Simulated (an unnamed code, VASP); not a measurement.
**One calculation of ZrS2, two programs**

POSCAR

```
ZrS2
1.0
    3.8213750484      0.0000000000      0.0000000000
   -1.9106875242      3.3094078693      0.0000000000
    0.0000000000      0.0000000000      6.0911305251
Zr S
1 2
Direct
    0.0000000000      0.0000000000      0.0000000000
    0.3333333333      0.6666666667      0.2264269557
    0.6666666667      0.3333333333      0.7735730443
```

Contents of INCAR.step1:

```
PREC = Accurate
ENCUT = 550
ISMEAR = -1
SIGMA = 0.02
LREAL = False
LASPH = True
NELM = 200
MAGMOM = 0 0 0 0 0 0 0 0 0
LSORBIT = True
GGA_COMPAT = False
LMAXMIX = 4
NBANDS = 37
GGA = PE
ALGO = Normal
EDIFF = 1E-5
LWAVE = True
LCHARG = False
```

INCAR.step2

```
PREC = Accurate
ENCUT = 550
EDIFF = 1E-6
ISMEAR = -1
SIGMA = 0.02
LREAL = False
LASPH = True
NELM = 200
ALGO = Normal
ISIF = 2
LWAVE = False
LCHARG = False
MAGMOM = 0 0 0 0 0 0 0 0 0
LORBIT = 11
LSORBIT = True
GGA_COMPAT = False
LORBMOM = True
LMAXMIX = 4
METAGGA = R2SCAN
LMIXTAU = True
NBANDS = 37
ISTART = 1
```

Contents of KPOINTS:

```
Automatic mesh
0
Gamma
  12 12 4
```

Input for the unnamed code:

```yaml
crystal:
  lattice:
    - [3.8213750484, 0.0, 0.0]
    - [-1.9106875242, 3.3094078693, 0.0]
    - [0.0, 0.0, 6.0911305251]
  atoms:
    - { symbol: Zr, position: [0.0, 0.0, 0.0] }
    - { symbol: S, position: [0.3333333333, 0.6666666667, 0.2264269557] }
    - { symbol: S, position: [0.6666666667, 0.3333333333, 0.7735730443] }
kpoints:
  mp_grid: { grid: [12, 12, 4] }
  band_path:
    path:
      - [0.0, 0.0, 0.0]
      - [0.5, 0.0, 0.0]
      - [0.3333333333, 0.3333333333, 0.0]
      - [0.0, 0.0, 0.5]
      - [0.5, 0.0, 0.5]
      - [0.3333333333, 0.3333333333, 0.5]
      - [-0.078125, 0.151042, 0.0]
      - [0.0, 0.5, 0.5]
    npoints: 1
hamiltonian:
  xc: r2scan
scf:
  occupations: { method: fermi_dirac, width: 0.02 }
  n_extra_bands: 8
magnetization:
  noncollinear: true
  spin_orbit: true
output:
  forces: true
  stress: true
  eigenvalues: true
```

Change from the starting cell: hydrostatic strain +4.0%.

Alike in both runs: task single point; functional r2SCAN; k mesh 12 × 12 × 4; occupations fermi-dirac, width 0.02 eV; non-collinear spin, spin-orbit coupling.

```csv
,VASP,unnamed code
version,VASP 6.6.1,unnamed code
potentials or method,"VASP PAW PBE potentials, release 64 (Zr_sv, S)","plane waves, PAW"
plane-wave cutoff (eV),550,500
valence electrons in the cell,24,24
```

The unnamed code gave:

| Property | Result |
| --- | --- |
| pressure (GPa) | -3.5 |
| traceless stress, the component that is largest in VASP (GPa) | 3.11 |
| rms of the force components (eV/Å) | 0.017 |

Task: What did VASP give for the same quantities?

Result: Pressure (GPa): -3.5; traceless stress, the component that is largest in VASP (GPa): 3.13; rms of the force components (eV/Å): 0.015.

VASP's potentials were made for PBE, not for r2SCAN. Atom by atom the forces differ by 0.002 eV/Å (rms over components). With one functional, cell and mesh, what is left measures potentials, basis and numerics.

Cost of the runs:

|  | unnamed code | VASP |
| --- | --- | --- |
| wall time | 17 s | not given |
| run on | 2 threads | 1 core |
| processor | AMD EPYC 7R13 (Zen 3) | virtual AMD Turin |
| GPUs | 1 NVIDIA H100 GPU | none |
| launch command | not recorded | `mpirun -np 1 vasp_ncl > vasp.out` |

Each run was timed once on a shared host, so it is rough. A time includes anything else that the run computed. The unnamed code was a development build. These times show the scale of the cost.
